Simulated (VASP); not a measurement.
# MoPt (P-6m2) in VASP: single point with LDA

Aim: the single point of MoPt with LDA.

Everything below comes from runs of VASP 6.6.1. Logs are shortened: lines on timing, memory, paths and dates and some standing lists are left out, and cuts for length are marked.

## Step 1: The cell of the first run

Symmetry: P-6m2, No. 187, hexagonal system. Conventional cell: a = 2.821 Å, b = 2.821 Å, c = 4.527 Å, α = 90.00°, β = 90.00°, γ = 120.00°. Mo (site symmetry -6m2) has 6 Pt at 2.79 Å and 6 Mo at 2.82 Å within 3.7 Å. Within 3.7 Å of Pt (site symmetry -6m2) lie 6 Mo at 2.79 Å and 6 Pt at 2.82 Å.

## Step 2: Single point, LDA

INCAR reads:

```
PREC = Accurate ; ENCUT = 500
EDIFF = 1E-6 ; ISMEAR = 1
SIGMA = 0.1 ; LREAL = F
LASPH = T ; NELM = 120
ALGO = Normal ; ISIF = 2
LWAVE = F ; LCHARG = T
LELF = T ; LVHAR = T
NBANDS = 19 ; GGA_COMPAT = F
```

KPOINTS reads:

```
regular mesh
0
Gamma
  9 9 5
```

POSCAR reads:

```
MoPt
1.0
    2.8214750000      0.0000000000      0.0000000000
   -1.4107370000      2.4434690000      0.0000000000
    0.0000000000      0.0000000000      4.5270880000
Mo Pt
1 1
Direct
    0.6666666667      0.3333333333      0.0000000000
    0.3333333333      0.6666666667      0.5000000000
```

Potentials or basis: VASP PAW LDA potentials, release 64 (Mo_sv, Pt).

On the command line:

```bash
cat potpaw_LDA.64/Mo_sv/POTCAR potpaw_LDA.64/Pt/POTCAR > POTCAR
mpirun -np 1 vasp_std > vasp.out
```

OUTCAR:

```text
PREC = Accurate
   ENCUT = 500
   EDIFF = 1E-6
   ISMEAR = 1
   LREAL = F
   LASPH = T
   NELM = 120
   ISIF = 2

 ion  position               nearest neighbor table
   1  0.667  0.333  0.000-   2 2.79   2 2.79   2 2.79   2 2.79   2 2.79   2 2.79
   2  0.333  0.667  0.500-   1 2.79   1 2.79   1 2.79   1 2.79   1 2.79   1 2.79

  LATTYP: Found a hexagonal cell.
 ALAT       =     2.8214750000
 C/A-ratio  =     1.6045111156

  Lattice vectors:

 A1 = (   2.8214750000,   0.0000000000,   0.0000000000)
 A2 = (  -1.4107370000,   2.4434690000,   0.0000000000)
 A3 = (   0.0000000000,   0.0000000000,   4.5270880000)

Analysis of symmetry for initial positions (statically):
=====================================================================
 Subroutine PRICEL returns:
 Original cell was already a primitive cell.

 Routine SETGRP: Setting up the symmetry group for a
 hexagonal supercell.

 Subroutine GETGRP returns: Found 12 space group operations
 (whereof 12 operations were pure point group operations)
 out of a pool of 24 trial point group operations.

The static configuration has the point symmetry D_3h.

Analysis of symmetry for dynamics (positions and initial velocities):
=====================================================================
 Subroutine PRICEL returns:
 Original cell was already a primitive cell.

 Routine SETGRP: Setting up the symmetry group for a
 hexagonal supercell.

 Subroutine GETGRP returns: Found 12 space group operations
 (whereof 12 operations were pure point group operations)
 out of a pool of 24 trial point group operations.

The dynamic configuration has the point symmetry D_3h.

 Subroutine INISYM returns: Found 12 space group operations
 (whereof 12 operations are pure point group operations),
 and found     1 'primitive' translations

----------------------------------------------------------------------------------------

                                     Primitive cell

  volume of cell :      31.2106

  direct lattice vectors                    reciprocal lattice vectors
     2.821475000  0.000000000  0.000000000     0.354424547  0.204627038  0.000000000
    -1.410737000  2.443469000  0.000000000     0.000000000  0.409254220  0.000000000
     0.000000000  0.000000000  4.527088000     0.000000000  0.000000000  0.220892547

  length of vectors
     2.821475000  2.821474727  4.527088000     0.409254181  0.409254220  0.220892547

  position of ions in fractional coordinates (direct lattice)
     0.666666667  0.333333333  0.000000000
     0.333333333  0.666666667  0.500000000

  ion indices of the primitive-cell ions
   primitive index   ion index
                 1           1
                 2           2

----------------------------------------------------------------------------------------

 KPOINTS: regular mesh

Automatic generation of k-mesh.
 Grid dimensions read from file:
 generate k-points for:    9    9    5

 Generating k-lattice:

  Cartesian coordinates                     Fractional coordinates (reciprocal lattice)
     0.039380505  0.022736338  0.000000000     0.111111111  0.000000000  0.000000000
     0.000000000  0.045472691  0.000000000     0.000000000  0.111111111  0.000000000
     0.000000000  0.000000000  0.044178509     0.000000000  0.000000000  0.200000000

  Length of vectors
     0.045472687  0.045472691  0.044178509

  Shift w.r.t. Gamma in fractional coordinates (k-lattice)
     0.000000000  0.000000000  0.000000000

 Subroutine IBZKPT returns following result:
 ===========================================

 Found     36 irreducible k-points:

 Following reciprocal coordinates:
            Coordinates               Weight
  0.000000  0.000000  0.000000      1.000000
  0.111111 -0.000000  0.000000      6.000000
  0.222222 -0.000000  0.000000      6.000000
  0.333333  0.000000  0.000000      6.000000
  0.444444 -0.000000  0.000000      6.000000
  0.111111  0.111111  0.000000      6.000000
[... 16 lines left out ...]
  0.333333  0.222222  0.200000     24.000000
  0.333333  0.333333  0.200000      4.000000
 [... further k-points ...]
   k-points           NKPTS =     36   k-points in BZ     NKDIM =     36   number of bands    NBANDS=     19
   number of dos      NEDOS =    301   number of ions     NIONS =      2
   total plane-waves  NPLWV =  20736
   dimension x,y,z NGX =    24 NGY =   24 NGZ =   36
   dimension x,y,z NGXF=    48 NGYF=   48 NGZF=   72
   ions per type =               1   1
   NGX,Y,Z   is equivalent  to a cutoff of  14.14, 14.14, 13.22 a.u.
   NGXF,Y,Z  is equivalent  to a cutoff of  28.28, 28.28, 26.44 a.u.
 SYSTEM =  unknown system
   PREC   = accura    normal or accurate (medium, high low for compatibility)
   ISTART =      0    job   : 0-new  1-cont  2-samecut
   ICHARG =      2    charge: 1-file 2-atom 10-const
   ISPIN  =      1    spin polarized calculation?
   LNONCOLLINEAR =      F non collinear calculations
   LSORBIT =      F    spin-orbit coupling
   LASPH  =      T    aspherical Exc in radial PAW
   ENCUT  =  500.0 eV  36.75 Ry    6.06 a.u.   5.14  5.14  8.25*2*pi/ulx,y,z
   NELM   =    120;   NELMIN=  2; NELMDL= -5     # of ELM steps
   EDIFF  = 0.1E-05   stopping-criterion for ELM
   LREAL  =      F    real-space projection
   EDIFFG = 0.1E-04   stopping-criterion for IOM
   NSW    =      0    number of steps for IOM
   IBRION =     -1    ionic relax: 0-MD 1-quasi-New 2-CG
   NFREE  =      0    steps in history (QN), initial steepest desc. (CG)
   ISIF   =      2    stress and relaxation
   ISYM   =      2    0-nonsym 1-usesym 2-fastsym
   POTIM  = 0.5000    time-step for ionic-motion
   TEBEG  =    0.0;   TEEND  =   0.0 temperature during run
   PSTRESS=    0.0 pullay stress
   NELECT =      24.0000    total number of electrons
   NUPDOWN=      -1.0000    fix difference up-down
   EMIN   =  10.00;   EMAX   =-10.00  energy-range for DOS
   EFERMI =   0.00;   METHOD = LEGACY
   ISMEAR =     1;   SIGMA  =   0.10  broadening in eV -4-tet -1-fermi 0-gaus
   EFERMI_NEDOS =   21; number of points for ismear=-14 and -15
   IALGO  =     38    algorithm
   IMIX   =      4    mixing-type and parameters
     AMIX     =   0.40;   BMIX     =  1.00
     AMIX_MAG =   1.60;   BMIX_MAG =  1.00
  volume/ion in A,a.u.               =      15.61       105.31
  Fermi-wavevector in a.u.,A,eV,Ry     =   1.499839  2.834284 30.606529  2.249516
  Thomas-Fermi vector in A             =   2.611417
   LORBIT       =      0    0 simple, 1 ext, 2 COOP (PROOUT), +10 PAW based schemes
   GGA     = CA    functional components
   LHFCALC =     F    Hartree Fock is set to
   AEXX    =    0.0000 exact exchange contribution
   IVDW    =     0    specifies the selected vdW correction
   LEPSILON=     F    determine dielectric tensor
   LRPA    =     F    only Hartree local field effects (RPA)
 non-spin polarized calculation
 Methfessel and Paxton  Order N= 1 SIGMA  =   0.10
  energy-cutoff  :      500.00
  volume of cell :       31.21
 maximum number of plane-waves:       808
 NGX is ok and might be reduce to    24

 number of electron      24.0000004 magnetization

 Free energy of the ion-electron system (eV)
  ---------------------------------------------------
  ext. energy  EPLUGINS =         0.00000000
  ---------------------------------------------------
  free energy    TOTEN  =       -19.93800026 eV

  energy without entropy =      -19.93591450  energy(sigma->0) =      -19.93730501

 E-fermi :  11.6143     XC(G=0): -13.5543

 val. band max:       11.5964861641   @ k =   0.2222   0.1111   0.2000
 cond. band min:      11.6447721327   @ k =   0.3333   0.1111   0.4000
 fundamental gap:      0.0482859686
 Fermi energy:        11.6142809068

 k-point     1 :       0.0000    0.0000    0.0000
  band No.  band energies     occupation
      1     -49.0982      2.00000
      2     -23.4677      2.00000
      3     -22.7408      2.00000
      4     -22.7408      2.00000
      5       2.4896      2.00000
      6       5.3692      2.00000
[... 11 lines left out ...]
     18      25.2108      0.00000
     19      27.2995      0.00000

 k-point     2 :       0.1111   -0.0000    0.0000
  band No.  band energies     occupation
      1     -49.0801      2.00000
      2     -23.4507      2.00000
      3     -22.8667      2.00000
      4     -22.7693      2.00000
      5       2.9202      2.00000
      6       5.6609      2.00000
[... 11 lines left out ...]
     18      25.9841      0.00000
     19      27.8118      0.00000

 k-point     3 :       0.2222   -0.0000    0.0000
  band No.  band energies     occupation
      1     -49.0340      2.00000
      2     -23.4073      2.00000
      3     -23.1782      2.00000
      4     -22.8410      2.00000
      5       4.0415      2.00000
      6       6.1581      2.00000
[... 11 lines left out ...]
     18      24.9808      0.00000
     19      27.3159      0.00000

 k-point     4 :       0.3333    0.0000    0.0000
  band No.  band energies     occupation
      1     -48.9810      2.00000
      2     -23.5203      2.00000
      3     -23.3574      2.00000
      4     -22.9214      2.00000
      5       5.0308      2.00000
      6       6.2079      2.00000
[... 11 lines left out ...]
     18      21.2156      0.00000
     19      25.0136      0.00000

 k-point     5 :       0.4444   -0.0000    0.0000
  band No.  band energies     occupation
      1     -48.9462      2.00000
      2     -23.7373      2.00000
      3     -23.3246      2.00000
      4     -22.9732      2.00000
      5       5.0906      2.00000
      6       6.0394      2.00000
[... 11 lines left out ...]
     18      21.7108      0.00000
     19      23.1845      0.00000
[... 334 lines left out ...]
      2     -23.7265      2.00000
      3     -23.3146      2.00000
      4     -23.0601      2.00000
      5       5.2614      2.00000
      6       5.9006      2.00000
[... 11 lines left out ...]
     18      22.3970      0.00000
     19      22.6426      0.00000

 k-point    22 :       0.2222    0.2222    0.2000
  band No.  band energies     occupation
      1     -48.9576      2.00000
      2     -23.5344      2.00000
      3     -23.3354      2.00000
      4     -23.0985      2.00000
      5       6.0670      2.00000
      6       6.3181      2.00000
[... 11 lines left out ...]
     18      22.3801      0.00000
     19      24.0905      0.00000

 k-point    23 :       0.3333    0.2222    0.2000
  band No.  band energies     occupation
      1     -48.9310      2.00000
      2     -23.6109      2.00000
      3     -23.3086      2.00000
      4     -23.2337      2.00000
      5       5.9232      2.00000
      6       6.5240      2.00000
[... 11 lines left out ...]
     18      21.2489      0.00000
     19      23.7383      0.00000

 k-point    24 :       0.3333    0.3333    0.2000
  band No.  band energies     occupation
      1     -48.9217      2.00000
      2     -23.4659      2.00000
      3     -23.4561      2.00000
      4     -23.2993      2.00000
      5       6.2578      2.00000
      6       6.7085      2.00000
[... 11 lines left out ...]
     18      23.3605      0.00000
     19      23.6761      0.00000

 [... further k-points ...]

------------------------ aborting loop because EDIFF is reached ----------------------------------------

  FORCE on cell =-STRESS in cart. coord.  units (eV):
  Direction    XX          YY          ZZ          XY          YZ          ZX
  --------------------------------------------------------------------------------------
  -------------------------------------------------------------------------------------
  Total       -2.8391261     -2.8391260     -2.9907613     -0.0000006      0.0000000      0.0000000
  in kB     -145.7448729   -145.7448697   -153.5289761     -0.0000298      0.0000000      0.0000000
  external PRESSURE =    -148.3395729 kB  Pullay stress =       0.0000000 kB

 VOLUME and BASIS-vectors are now :
 -----------------------------------------------------------------------------
  energy-cutoff  :      500.00
  volume of cell :       31.21
      direct lattice vectors                 reciprocal lattice vectors
     2.821475000  0.000000000  0.000000000     0.354424547  0.204627038  0.000000000
    -1.410737000  2.443469000  0.000000000     0.000000000  0.409254220  0.000000000
     0.000000000  0.000000000  4.527088000     0.000000000  0.000000000  0.220892547

 POSITION                                       TOTAL-FORCE (eV/Angst)
 -----------------------------------------------------------------------------------
      1.41074      0.81449      0.00000         0.000000     -0.000000      0.000000
      0.00000      1.62898      2.26354         0.000000      0.000000      0.000000
 -----------------------------------------------------------------------------------
    total drift:                                0.000001      0.000000      0.000000

  FREE ENERGIE OF THE ION-ELECTRON SYSTEM (eV)
  ---------------------------------------------------
  free  energy   TOTEN  =       -19.9380002605 eV

  energy  without entropy=      -19.9359145016  energy(sigma->0) =      -19.93730501
```

Run time: 13 s. Hardware: 1 thread of Intel Xeon 8481C, shared host; peak memory 0.15 GiB.

What came out:

```yaml
Free_energy: -19.9380 eV
Pressure: -14.8 GPa
Band_gap_on_the_k_mesh: zero (bands 12 and 13 overlap by 1.86 eV)
```

Levels at points of the mesh, in eV from the Fermi level:
| k point | band 10 | band 11 | band 12 | band 13 | band 14 | band 15 |
| --- | --- | --- | --- | --- | --- | --- |
| (0.00, 0.00, 0.00) | -2.29 | -2.29 | -0.60 | -0.60 | 0.43 | 2.18 |

Caveat: the cell stands under tension; spin-orbit coupling is left out, which moves the levels of the heavy elements.

The gap in the log of VASP goes by the Fermi energy; the results here count the filled bands.